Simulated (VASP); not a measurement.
# Mn (P6/mmm) in VASP: notebook

Mn is run at these levels: PBEsol; tasks: single point, relaxation of cell and atoms.

All numbers are computed with VASP 6.6.1; they aren't measurements. Logs are shortened: lines on timing, memory, paths and dates and some standing lists are left out, and cuts for length are marked.

## Step 1: The cell of the first run

The structure is hexagonal, space group P6/mmm (No. 191). The conventional cell has a = 3.852 Å, b = 3.852 Å, c = 2.424 Å, α = 90.00°, β = 90.00°, γ = 120.00°. Within 3.2 Å of Mn (site symmetry 6/mmm) lie 14 Mn at 2.42 to 2.53 Å. Within 2.9 Å of Mn (site symmetry -6m2) lie 11 Mn at 2.22 to 2.53 Å.

This isn't the form of Mn at room conditions, which is a 58-atom cubic cell.

## Step 2: Single point, PBEsol

Input file INCAR:

```
SYSTEM = Mn
ALGO = Fast
EDIFF = 1E-7
ENCUT = 520
GGA = PS
ISIF = 2
ISMEAR = 0
LASPH = .TRUE.
LCHARG = .FALSE.
LREAL = .FALSE.
LWAVE = .FALSE.
NBANDS = 26
NELM = 60
PREC = Accurate
SIGMA = 0.1
```

Input file KPOINTS:

```
k-points
0
G
  12 12 18
  0 0 0
```

Input file POSCAR:

```
Mn
1.0
    3.8516030126      0.0000000000      0.0000000000
   -1.9258015063      3.3355860542      0.0000000000
    0.0000000000      0.0000000000      2.4242047636
Mn
3
Direct
    0.0000000000      0.0000000000      0.0000000000
    0.3333333333      0.6666666667      0.5000000000
    0.6666666667      0.3333333333      0.5000000000
```

Potentials or basis: VASP PAW PBE potentials, release 64 (Mn_pv).

On the command line:

```sh
cat potpaw_PBE.64/Mn_pv/POTCAR > POTCAR
mpirun -np 1 vasp_std > vasp.out
```

OUTCAR:

```text
SYSTEM = Mn
   EDIFF = 1E-7
   ENCUT = 520
   GGA = PS
   ISIF = 2
   ISMEAR = 0
   LASPH = .TRUE.
   LREAL = .FALSE.
   NELM = 60
   PREC = Accurate

 ion  position               nearest neighbor table
   1  0.000  0.000  0.000-   2 2.53   3 2.53   2 2.53   3 2.53   2 2.53   2 2.53   3 2.53   3 2.53
                             3 2.53   3 2.53   2 2.53   2 2.53
   2  0.333  0.667  0.500-   3 2.22   3 2.22   3 2.22   1 2.53   1 2.53   1 2.53   1 2.53   1 2.53
                             1 2.53
   3  0.667  0.333  0.500-   2 2.22   2 2.22   2 2.22   1 2.53   1 2.53   1 2.53   1 2.53   1 2.53
                             1 2.53

  LATTYP: Found a hexagonal cell.
 ALAT       =     3.8516030126
 C/A-ratio  =     0.6294015130

  Lattice vectors:

 A1 = (   3.8516030126,   0.0000000000,   0.0000000000)
 A2 = (  -1.9258015063,   3.3355860542,   0.0000000000)
 A3 = (   0.0000000000,   0.0000000000,   2.4242047636)

Analysis of symmetry for initial positions (statically):
=====================================================================
 Subroutine PRICEL returns:
 Original cell was already a primitive cell.

 Routine SETGRP: Setting up the symmetry group for a
 hexagonal supercell.

 Subroutine GETGRP returns: Found 24 space group operations
 (whereof 24 operations were pure point group operations)
 out of a pool of 24 trial point group operations.

The static configuration has the point symmetry D_6h.

Analysis of symmetry for dynamics (positions and initial velocities):
=====================================================================
 Subroutine PRICEL returns:
 Original cell was already a primitive cell.

 Routine SETGRP: Setting up the symmetry group for a
 hexagonal supercell.

 Subroutine GETGRP returns: Found 24 space group operations
 (whereof 24 operations were pure point group operations)
 out of a pool of 24 trial point group operations.

The dynamic configuration has the point symmetry D_6h.

 Subroutine INISYM returns: Found 24 space group operations
 (whereof 24 operations are pure point group operations),
 and found     1 'primitive' translations

----------------------------------------------------------------------------------------

                                     Primitive cell

  volume of cell :      31.1446

[... 81 lines left out ...]
   PREC   = accura    normal or accurate (medium, high low for compatibility)
   ISTART =      0    job   : 0-new  1-cont  2-samecut
   ICHARG =      2    charge: 1-file 2-atom 10-const
   ISPIN  =      1    spin polarized calculation?
   LNONCOLLINEAR =      F non collinear calculations
   LSORBIT =      F    spin-orbit coupling
   LASPH  =      T    aspherical Exc in radial PAW
   ENCUT  =  520.0 eV  38.22 Ry    6.18 a.u.   7.16  7.16  4.51*2*pi/ulx,y,z
   NELM   =     60;   NELMIN=  2; NELMDL= -5     # of ELM steps
   EDIFF  = 0.1E-06   stopping-criterion for ELM
   LREAL  =      F    real-space projection
   EDIFFG = 0.1E-05   stopping-criterion for IOM
   NSW    =      0    number of steps for IOM
   IBRION =     -1    ionic relax: 0-MD 1-quasi-New 2-CG
   NFREE  =      0    steps in history (QN), initial steepest desc. (CG)
   ISIF   =      2    stress and relaxation
   ISYM   =      2    0-nonsym 1-usesym 2-fastsym
   POTIM  = 0.5000    time-step for ionic-motion
   TEBEG  =    0.0;   TEEND  =   0.0 temperature during run
   PSTRESS=    0.0 pullay stress
   NELECT =      39.0000    total number of electrons
   NUPDOWN=      -1.0000    fix difference up-down
   EMIN   =  10.00;   EMAX   =-10.00  energy-range for DOS
   EFERMI =   0.00;   METHOD = LEGACY
   ISMEAR =     0;   SIGMA  =   0.10  broadening in eV -4-tet -1-fermi 0-gaus
   EFERMI_NEDOS =   21; number of points for ismear=-14 and -15
   IALGO  =     68    algorithm
   IMIX   =      4    mixing-type and parameters
     AMIX     =   0.40;   BMIX     =  1.00
     AMIX_MAG =   1.60;   BMIX_MAG =  1.00
  volume/ion in A,a.u.               =      10.38        70.06
  Fermi-wavevector in a.u.,A,eV,Ry     =   1.764556  3.334527 42.363874  3.113657
  Thomas-Fermi vector in A             =   2.832511
   LORBIT       =      0    0 simple, 1 ext, 2 COOP (PROOUT), +10 PAW based schemes
   GGA     = PS    functional components
   LHFCALC =     F    Hartree Fock is set to
   AEXX    =    0.0000 exact exchange contribution
   IVDW    =     0    specifies the selected vdW correction
   LEPSILON=     F    determine dielectric tensor
   LRPA    =     F    only Hartree local field effects (RPA)
 non-spin polarized calculation
 RMM-DIIS sequential band-by-band and
 Gauss-broadening in eV      SIGMA  =   0.10
  energy-cutoff  :      520.00
  volume of cell :       31.14
 maximum number of plane-waves:       857
 NGX is ok and might be reduce to    30
   NGX = 15   NGY = 15   NGZ =  9

 number of electron      39.0000086 magnetization

 Free energy of the ion-electron system (eV)
  ---------------------------------------------------
  ext. energy  EPLUGINS =         0.00000000
  ---------------------------------------------------
  free energy    TOTEN  =       -28.99270079 eV

  energy without entropy =      -28.97687455  energy(sigma->0) =      -28.98478767

 E-fermi :  10.7406     XC(G=0): -14.3856

 val. band max:       10.7396606388   @ k =   0.0000   0.0000   0.1111
 cond. band min:      10.7410843650   @ k =   0.4167   0.0833   0.1111
 fundamental gap:      0.0014237262
 Fermi energy:        10.7405851282

 k-point     1 :       0.0000    0.0000    0.0000
  band No.  band energies     occupation
      1     -37.3911      2.00000
      2     -37.3911      2.00000
      3     -37.0168      2.00000
      4     -37.0168      2.00000
      5     -36.8791      2.00000
      6     -36.6654      2.00000
[... 685 lines left out ...]
     25      12.5749      0.00000
     26      14.1495      0.00000

 [... further k-points ...]
[... 5 lines left out ...]
  --------------------------------------------------------------------------------------
  -------------------------------------------------------------------------------------
  Total        0.0383730      0.0383730      0.0052646     -0.0000000     -0.0000000      0.0000000
  in kB        1.9740273      1.9740273      0.2708295     -0.0000000     -0.0000000      0.0000000
  external PRESSURE =       1.4062947 kB  Pullay stress =       0.0000000 kB

 VOLUME and BASIS-vectors are now :
 -----------------------------------------------------------------------------
  energy-cutoff  :      520.00
  volume of cell :       31.14
      direct lattice vectors                 reciprocal lattice vectors
     3.851603013  0.000000000  0.000000000     0.259632158  0.149898696  0.000000000
    -1.925801506  3.335586054  0.000000000     0.000000000  0.299797392  0.000000000
     0.000000000  0.000000000  2.424204764     0.000000000  0.000000000  0.412506408

 POSITION                                       TOTAL-FORCE (eV/Angst)
 -----------------------------------------------------------------------------------
      0.00000      0.00000      0.00000         0.000000      0.000000     -0.000000
     -0.00000      2.22372      1.21210         0.000000     -0.000000     -0.000000
      1.92580      1.11186      1.21210        -0.000000      0.000000      0.000000
 -----------------------------------------------------------------------------------
    total drift:                               -0.000000      0.000000      0.000000

  FREE ENERGIE OF THE ION-ELECTRON SYSTEM (eV)
  ---------------------------------------------------
  free  energy   TOTEN  =       -28.9927007856 eV

  energy  without entropy=      -28.9768745453  energy(sigma->0) =      -28.98478767
```

Run time: 4.6 min. Hardware: 1 thread of Intel Xeon 8259CL, shared host; peak memory 0.23 GiB.

Results:

| Item | Value |
| --- | --- |
| Free energy | -28.9927 eV |
| Pressure | 0.1 GPa |
| Band gap on the k mesh | zero (an odd number of electrons rules out a gap without spin polarisation) |

Stress tensor (GPa, compression positive):
```
0.20 0.00 0.00
0.00 0.20 0.00
0.00 0.00 0.03
```

Caveat: the PAW data sets were made with another functional, which shifts forces and pressure a little; the run has no spin polarisation. Spin polarisation is off, so any magnetic state and its effect on volume and gap are missing.

(Continued in part 2 of 2.)

The gap in the log of VASP goes by the Fermi energy; the results here count the filled bands.